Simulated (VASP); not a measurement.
# Ga8TeS7 (Pm) in VASP: single point with PBE+D3(BJ)

Aim: the single point of Ga8TeS7 with PBE+D3(BJ).

Everything below comes from runs of VASP 6.6.1. Logs are shortened: lines on timing, memory, paths and dates and some standing lists are left out, and cuts for length are marked.

### Step 1. The cell of the first run

Symmetry: Pm, No. 6, monoclinic system. Conventional cell: a = 6.324 Å, b = 3.661 Å, c = 15.723 Å, α = 90.00°, β = 90.06°, γ = 90.00°. Ga (site symmetry m) has 3 S at 2.35 to 2.36 Å and 1 Ga at 2.45 Å within 3.1 Å. Ga (site symmetry m) has 3 S at 2.36 Å and 1 Ga at 2.45 Å within 3.1 Å. Ga (site symmetry m) has 1 S at 2.31 Å and 1 Ga at 2.44 Å and 2 Te at 2.59 Å within 3.1 Å. Ga (site symmetry m) has 2 S at 2.34 Å and 1 Ga at 2.45 Å and 1 Te at 2.61 Å within 3.1 Å. Within 3.1 Å of Ga (site symmetry m) lie 3 S at 2.36 Å and 1 Ga at 2.45 Å. Ga (site symmetry m) has 3 S at 2.36 Å and 1 Ga at 2.45 Å within 3.1 Å. Ga (site symmetry m) has 3 S at 2.36 Å and 1 Ga at 2.44 Å within 3.1 Å. Ga (site symmetry m) has 3 S at 2.36 Å and 1 Ga at 2.45 Å within 3.1 Å.

### Step 2. Single point, PBE+D3(BJ)

INCAR

```
SYSTEM = Ga8TeS7
PREC = Accurate ; ENCUT = 520
EDIFF = 1E-7 ; ISMEAR = 0
SIGMA = 0.1 ; LREAL = Auto
LASPH = .True. ; NELM = 80
ALGO = Normal ; ISIF = 2
LWAVE = .False. ; LCHARG = .False.
GGA = PE ; IVDW = 12
NBANDS = 90
```

KPOINTS

```
Automatic mesh
0
Gamma
  6 6 2
  0 0 0
```

POSCAR

```
Ga8TeS7
1.0
    7.3072775667     -0.0083386809      0.0034266193
   -1.8304301439      3.1703980119      0.0000000000
    0.0074076150      0.0042767885     15.7230630113
Ga Te S
8 1 7
Direct
    0.1641515249      0.6641515249      0.1665723608
    0.6652528033      0.6652528033      0.1669134746
    0.3441933792      0.3441933792      0.6815954337
    0.8290040706      0.3290040706      0.6797266171
    0.1632319119      0.6632319119      0.3223998935
    0.6655250223      0.6655250223      0.3229458702
    0.3354504755      0.3354504755      0.8366127421
    0.8333016075      0.3333016075      0.8354792965
    0.1716704789      0.6716704789      0.5874904571
    0.6686539515      0.6686539515      0.6134202388
    0.3315617139      0.3315617139      0.1001193728
    0.8310970100      0.3310970100      0.0997504250
    0.1668680335      0.6668680335      0.9028157376
    0.6687711514      0.6687711514      0.9039024483
    0.3308764191      0.3308764191      0.3893282708
    0.8303904464      0.3303904464      0.3909273610
```

Potentials or basis: VASP PAW PBE potentials, release 64 (Ga_d, Te, S).

Command:

```
cat potpaw_PBE.64/Ga_d/POTCAR potpaw_PBE.64/Te/POTCAR potpaw_PBE.64/S/POTCAR > POTCAR
mpirun -np 1 vasp_std > vasp.out
```

OUTCAR:

```text
SYSTEM = Ga8TeS7
   PREC = Accurate
   ENCUT = 520
   EDIFF = 1E-7
   ISMEAR = 0
   LREAL = Auto
   LASPH = .True.
   NELM = 80
   ISIF = 2
   GGA = PE
   IVDW = 12
 IVDW          = 12

 ion  position               nearest neighbor table
   1  0.164  0.664  0.167-  12 2.35  11 2.36  11 2.36   5 2.45
   2  0.665  0.665  0.167-  11 2.36  12 2.36  12 2.36   6 2.45
   3  0.344  0.344  0.682-  10 2.31   7 2.44   9 2.59   9 2.59
   4  0.829  0.329  0.680-  10 2.34  10 2.34   8 2.45   9 2.61
   5  0.163  0.663  0.322-  15 2.36  15 2.36  16 2.36   1 2.45
   6  0.666  0.666  0.323-  15 2.36  16 2.36  16 2.36   2 2.45
   7  0.335  0.335  0.837-  14 2.36  13 2.36  13 2.36   3 2.44
   8  0.833  0.333  0.835-  13 2.36  14 2.36  14 2.36   4 2.45
   9  0.172  0.672  0.587-   3 2.59   3 2.59   4 2.61
  10  0.669  0.669  0.613-   3 2.31   4 2.34   4 2.34
  11  0.332  0.332  0.100-   1 2.36   1 2.36   2 2.36
  12  0.831  0.331  0.100-   1 2.35   2 2.36   2 2.36
  13  0.167  0.667  0.903-   7 2.36   7 2.36   8 2.36
  14  0.669  0.669  0.904-   7 2.36   8 2.36   8 2.36
  15  0.331  0.331  0.389-   6 2.36   5 2.36   5 2.36
  16  0.830  0.330  0.391-   6 2.36   6 2.36   5 2.36

  LATTYP: Found a simple monoclinic cell.
 ALAT       =     6.3241195946
 B/A-ratio  =     0.5788727167
 C/A-ratio  =     2.4862061988
 COS(beta)  =    -0.0010858478

  Lattice vectors:

 A1 = (   5.4768474228,   3.1620593310,   0.0034266193)
 A2 = (   1.8304301439,  -3.1703980119,   0.0000000000)
 A3 = (  -0.0074076150,  -0.0042767885, -15.7230630113)

Analysis of symmetry for initial positions (statically):
=====================================================================
 Subroutine PRICEL returns:
 Original cell was already a primitive cell.

 Routine SETGRP: Setting up the symmetry group for a
 simple monoclinic supercell.

 Subroutine GETGRP returns: Found  2 space group operations
 (whereof  2 operations were pure point group operations)
 out of a pool of  4 trial point group operations.

The static configuration has the point symmetry C_1h.

Analysis of symmetry for dynamics (positions and initial velocities):
=====================================================================
 Subroutine PRICEL returns:
 Original cell was already a primitive cell.

 Routine SETGRP: Setting up the symmetry group for a
 simple monoclinic supercell.

 Subroutine GETGRP returns: Found  2 space group operations
 (whereof  2 operations were pure point group operations)
 out of a pool of  4 trial point group operations.

The dynamic configuration has the point symmetry C_1h.

 Subroutine INISYM returns: Found  2 space group operations
 (whereof  2 operations are pure point group operations),
 and found     1 'primitive' translations

----------------------------------------------------------------------------------------

                                     Primitive cell

  volume of cell :     364.0158

  direct lattice vectors                    reciprocal lattice vectors
     7.307277567 -0.008338681  0.003426619     0.136940134  0.079062423 -0.000086022
    -1.830430144  3.170398012  0.000000000     0.000360216  0.315625781 -0.000086022
     0.007407615  0.004276788 15.723063011    -0.000029844 -0.000017231  0.063600858

  length of vectors
     7.307283128  3.660860290 15.723065338     0.158124870  0.315625999  0.063600867

  position of ions in fractional coordinates (direct lattice)
     0.164151525  0.664151525  0.166572361
     0.665252803  0.665252803  0.166913475
     0.344193379  0.344193379  0.681595434
     0.829004071  0.329004071  0.679726617
     0.163231912  0.663231912  0.322399893
     0.665525022  0.665525022  0.322945870
[... 8 lines left out ...]
     0.330876419  0.330876419  0.389328271
     0.830390446  0.330390446  0.390927361

  ion indices of the primitive-cell ions
   primitive index   ion index
                 1           1
                 2           2
                 3           3
                 4           4
                 5           5
                 6           6
[... 8 lines left out ...]
                15          15
                16          16

----------------------------------------------------------------------------------------

 KPOINTS: Automatic mesh

Automatic generation of k-mesh.
 Grid dimensions read from file:
 generate k-points for:    6    6    2

 Generating k-lattice:

  Cartesian coordinates                     Fractional coordinates (reciprocal lattice)
     0.022823356  0.013177071 -0.000014337     0.166666667  0.000000000 -0.000000000
     0.000060036  0.052604297 -0.000014337     0.000000000  0.166666667  0.000000000
    -0.000014922 -0.000008615  0.031800429     0.000000000 -0.000000000  0.500000000

  Length of vectors
     0.026354145  0.052604333  0.031800434

  Shift w.r.t. Gamma in fractional coordinates (k-lattice)
     0.000000000  0.000000000  0.000000000

 Subroutine IBZKPT returns following result:
 ===========================================

 Found     32 irreducible k-points:

 Following reciprocal coordinates:
            Coordinates               Weight
  0.000000  0.000000  0.000000      1.000000
  0.166667  0.000000 -0.000000      2.000000
  0.333333  0.000000 -0.000000      2.000000
  0.500000  0.000000 -0.000000      1.000000
 -0.000000  0.166667 -0.000000      4.000000
  0.166667  0.166667 -0.000000      4.000000
[... 16 lines left out ...]
  0.333333  0.166667  0.500000      2.000000
 -0.166667  0.166667  0.500000      2.000000
 [... further k-points ...]
   k-points           NKPTS =     32   k-points in BZ     NKDIM =     32   number of bands    NBANDS=     90
   number of dos      NEDOS =    301   number of ions     NIONS =     16
   total plane-waves  NPLWV = 181440
   dimension x,y,z NGX =    54 NGY =   28 NGZ =  120
   dimension x,y,z NGXF=   108 NGYF=   56 NGZF=  240
   ions per type =               8   1   7
   NGX,Y,Z   is equivalent  to a cutoff of  12.29, 12.72, 12.69 a.u.
   NGXF,Y,Z  is equivalent  to a cutoff of  24.57, 25.43, 25.38 a.u.
 SYSTEM =  Ga8TeS7
   PREC   = accura    normal or accurate (medium, high low for compatibility)
   ISTART =      0    job   : 0-new  1-cont  2-samecut
   ICHARG =      2    charge: 1-file 2-atom 10-const
   ISPIN  =      1    spin polarized calculation?
   LNONCOLLINEAR =      F non collinear calculations
   LSORBIT =      F    spin-orbit coupling
   LASPH  =      T    aspherical Exc in radial PAW
   ENCUT  =  520.0 eV  38.22 Ry    6.18 a.u.  13.59  6.81 29.23*2*pi/ulx,y,z
   NELM   =     80;   NELMIN=  2; NELMDL= -5     # of ELM steps
   EDIFF  = 0.1E-06   stopping-criterion for ELM
   LREAL  =      T    real-space projection
   EDIFFG = 0.1E-05   stopping-criterion for IOM
   NSW    =      0    number of steps for IOM
   IBRION =     -1    ionic relax: 0-MD 1-quasi-New 2-CG
   NFREE  =      0    steps in history (QN), initial steepest desc. (CG)
   ISIF   =      2    stress and relaxation
   ISYM   =      2    0-nonsym 1-usesym 2-fastsym
   POTIM  = 0.5000    time-step for ionic-motion
   TEBEG  =    0.0;   TEEND  =   0.0 temperature during run
   PSTRESS=    0.0 pullay stress
   NELECT =     152.0000    total number of electrons
   NUPDOWN=      -1.0000    fix difference up-down
   EMIN   =  10.00;   EMAX   =-10.00  energy-range for DOS
   EFERMI =   0.00;   METHOD = LEGACY
   ISMEAR =     0;   SIGMA  =   0.10  broadening in eV -4-tet -1-fermi 0-gaus
   EFERMI_NEDOS =   21; number of points for ismear=-14 and -15
   IALGO  =     38    algorithm
   IMIX   =      4    mixing-type and parameters
     AMIX     =   0.40;   BMIX     =  1.00
     AMIX_MAG =   1.60;   BMIX_MAG =  1.00
  volume/ion in A,a.u.               =      22.75       153.53
  Fermi-wavevector in a.u.,A,eV,Ry     =   1.223628  2.312321 20.371523  1.497265
  Thomas-Fermi vector in A             =   2.358732
   LORBIT       =      0    0 simple, 1 ext, 2 COOP (PROOUT), +10 PAW based schemes
   GGA     = PE    functional components
   LHFCALC =     F    Hartree Fock is set to
   AEXX    =    0.0000 exact exchange contribution
   IVDW    =    12    specifies the selected vdW correction
   LEPSILON=     F    determine dielectric tensor
   LRPA    =     F    only Hartree local field effects (RPA)
 non-spin polarized calculation
 Gauss-broadening in eV      SIGMA  =   0.10
  energy-cutoff  :      520.00
  volume of cell :      364.02
 maximum number of plane-waves:      9852
   NGX = 27   NGY = 13   NGZ = 59

 number of electron     152.0000017 magnetization

 Free energy of the ion-electron system (eV)
  ---------------------------------------------------
  ext. energy  EPLUGINS =         0.00000000
  ---------------------------------------------------
  free energy    TOTEN  =       -64.51756582 eV

  energy without entropy =      -64.51756582  energy(sigma->0) =      -64.51756582

 E-fermi :   4.7561     XC(G=0):  -9.3658

 val. band max:        4.2824904147   @ k =   0.0000   0.0000   0.0000
 cond. band min:       5.2872569941   @ k =   0.0000   0.0000   0.0000
 fundamental gap:      1.0047665794
 Fermi energy:         4.7560936651

 k-point     1 :       0.0000    0.0000    0.0000
  band No.  band energies     occupation
      1     -11.2998      2.00000
      2     -11.2273      2.00000
      3     -11.1805      2.00000
      4     -11.1104      2.00000
      5     -11.0864      2.00000
      6     -11.0516      2.00000
[... 80 lines left out ...]
     87       8.0292      0.00000
     88       8.2157      0.00000

 k-point     2 :       0.1667    0.0000   -0.0000
  band No.  band energies     occupation
      1     -11.2913      2.00000
      2     -11.2185      2.00000
      3     -11.1838      2.00000
      4     -11.1112      2.00000
      5     -11.0778      2.00000
      6     -11.0684      2.00000
[... 1991 lines left out ...]
     87       8.0820      0.00000
     88       8.3670      0.00000

 k-point    24 :      -0.1667    0.1667    0.5000
  band No.  band energies     occupation
      1     -11.2968      2.00000
      2     -11.2286      2.00000
      3     -11.1936      2.00000
      4     -11.1100      2.00000
      5     -11.0913      2.00000
      6     -11.0851      2.00000
[... 80 lines left out ...]
     87       8.0434      0.00000
     88       8.2610      0.00000

 [... further k-points ...]

 [bands above 88 left out]

------------------------ aborting loop because EDIFF is reached ----------------------------------------

 Edisp (eV)   -4.42833

 E8    (eV) :    -1.8743

  FORCE on cell =-STRESS in cart. coord.  units (eV):
  Direction    XX          YY          ZZ          XY          YZ          ZX
  --------------------------------------------------------------------------------------
  -------------------------------------------------------------------------------------
  Total      -0.38876    -0.18025     0.18576    -0.18058    -0.00327    -0.00566
  in kB      -1.71109    -0.79333     0.81759    -0.79480    -0.01438    -0.02491
  external pressure =       -0.56 kB  Pullay stress =        0.00 kB

 VOLUME and BASIS-vectors are now :
 -----------------------------------------------------------------------------
  energy-cutoff  :      520.00
  volume of cell :      364.02
      direct lattice vectors                 reciprocal lattice vectors
     7.307277567 -0.008338681  0.003426619     0.136940134  0.079062423 -0.000086022
    -1.830430144  3.170398012  0.000000000     0.000360216  0.315625781 -0.000086022
     0.007407615  0.004276788 15.723063011    -0.000029844 -0.000017231  0.063600858

 POSITION                                       TOTAL-FORCE (eV/Angst)
 -----------------------------------------------------------------------------------
     -0.01495      2.10497      2.61959        -0.003373     -0.001948      0.028681
      3.64472      2.10428      2.62667         0.002518      0.001454      0.029786
      1.89014      1.09127     10.71795         0.005533      0.003195      0.047893
      5.46058      1.03907     10.69023        -0.006216     -0.003589      0.064249
     -0.01883      2.10273      5.06967         0.003489      0.002015     -0.023979
      3.64737      2.10581      5.07998        -0.002874     -0.001659     -0.025337
[... 8 lines left out ...]
      1.81504      1.04792      6.12257         0.011878      0.006858      0.018948
      5.46603      1.04222      6.14942        -0.012507     -0.007221      0.020292
 -----------------------------------------------------------------------------------
    total drift:                               -0.003017     -0.001615     -0.000261

  FREE ENERGIE OF THE ION-ELECTRON SYSTEM (eV)
  ---------------------------------------------------
  free  energy   TOTEN  =       -68.9458962337 eV

  energy  without entropy=      -68.9458962337  energy(sigma->0) =      -68.94589623
```

Wall time 66 min (1 thread of Oxide Virtual Turin-like, shared host); peak memory 0.8 GiB.

What came out:

```
Free energy                : -68.9459 eV
Pressure                   : -0.1 GPa
Largest force              : 0.065 eV/Å
Band gap on the k mesh     : 1.00 eV
Dispersion energy per atom : -0.277 eV
```

Forces on the atoms (eV/Å):
```
Ga  -0.003 -0.002  0.029
Ga   0.003  0.001  0.030
Ga   0.006  0.003  0.048
Ga  -0.006 -0.004  0.064
Ga   0.003  0.002 -0.024
Ga  -0.003 -0.002 -0.025
Ga   0.005  0.003 -0.019
Ga  -0.004 -0.002 -0.029
Te   0.003  0.002 -0.062
S   -0.002 -0.001 -0.046
S    0.002  0.001 -0.021
S   -0.003 -0.002 -0.031
S    0.004  0.002  0.038
S   -0.004 -0.002  0.011
S    0.012  0.007  0.019
S   -0.013 -0.007  0.020
```

Stress tensor (GPa, compression positive):
```
-0.17 -0.08  0.00
-0.08 -0.08  0.00
 0.00  0.00  0.08
```

Levels at points of the mesh, in eV from the valence-band top:
```csv
k point,band 72,band 73,band 74,band 75,band 76,band 77,band 78,band 79,band 80,band 81
"(0.00, 0.00, 0.00)",-1.94,-1.72,-0.76,-0.29,0.00,1.00,1.11,1.19,1.58,1.75
"(0.50, 0.00, 0.00)",-1.40,-1.27,-0.91,-0.85,-0.38,1.76,1.88,2.09,2.14,2.21
"(0.00, 0.50, 0.00)",-2.54,-2.42,-2.01,-1.89,-1.65,1.04,1.15,1.21,1.29,1.66
"(0.50, 0.50, 0.00)",-2.22,-2.14,-2.07,-1.68,-1.50,1.87,1.94,2.20,2.29,2.48
"(0.00, 0.00, 0.50)",-1.94,-1.08,-0.96,-0.76,0.00,1.23,1.30,1.40,1.48,1.52
"(0.50, 0.00, 0.50)",-1.20,-1.18,-0.91,-0.91,-0.38,1.90,1.92,1.95,2.08,2.20
"(0.00, 0.50, 0.50)",-2.33,-2.27,-2.23,-2.07,-1.65,1.19,1.30,1.43,1.43,1.44
"(0.50, 0.50, 0.50)",-2.28,-2.01,-1.98,-1.82,-1.63,2.00,2.04,2.10,2.12,2.51
```

Caveat: spin-orbit coupling is left out, which moves the levels of the heavy elements.
